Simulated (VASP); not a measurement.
The system is HfNbTe4.

```
Hf Nb Te
1.0
     0.00000    4.30972    4.30972
     4.30972    0.00000    4.30972
     4.30972    4.30972    0.00000
Hf Nb Te
1 1 4
Direct
  0.00000 0.00000 0.00000
  0.75000 0.75000 0.75000
  0.87761 0.37413 0.37413
  0.37413 0.37413 0.37413
  0.37413 0.87761 0.37413
  0.37413 0.37413 0.87761
```

The cell was generated, and may not be a known phase.

Base run:

```yaml
Program: VASP 6.6.1
Functional: PBE
Potentials_or_basis: VASP PAW PBE potentials, release 64 (Hf_pv, Nb_sv, Te)
Cutoff: 500 eV
k_mesh: 4 × 4 × 4
Occupations: gaussian, width 0.1 eV
Spin: no spin polarisation
```

Its results: pressure -0.6 GPa; largest force 0.370 eV/Å.

Question: The run is repeated on the same cell with these changes: spin from no spin polarisation to collinear spin; further incar settings from ALGO = Normal; EDIFF = 1e-06; NBANDS = 32 to ALGO = Normal; EDIFF = 1e-06; NBANDS = 36. What comes out?

Answer: Pressure 0.1 GPa; net moment 2.11 μB per cell; site moments Hf +0.06; Nb +1.26; Te +0.01 μB; largest force 0.230 eV/Å.

Caveats: an odd number of electrons without spin polarisation forces a metal (at least some runs); a magnetic or distorted state may lie lower (at least some runs).

Of two timed runs behind this (PBE single point; inputs of 6 atoms), the shorter needed 1.9 min of wall time and the longer 4.3 min, on one MPI rank of Intel Xeon (Emerald Rapids). Launch command: `mpirun -np 1 vasp_std > vasp.out`. The hosts were shared with other jobs.
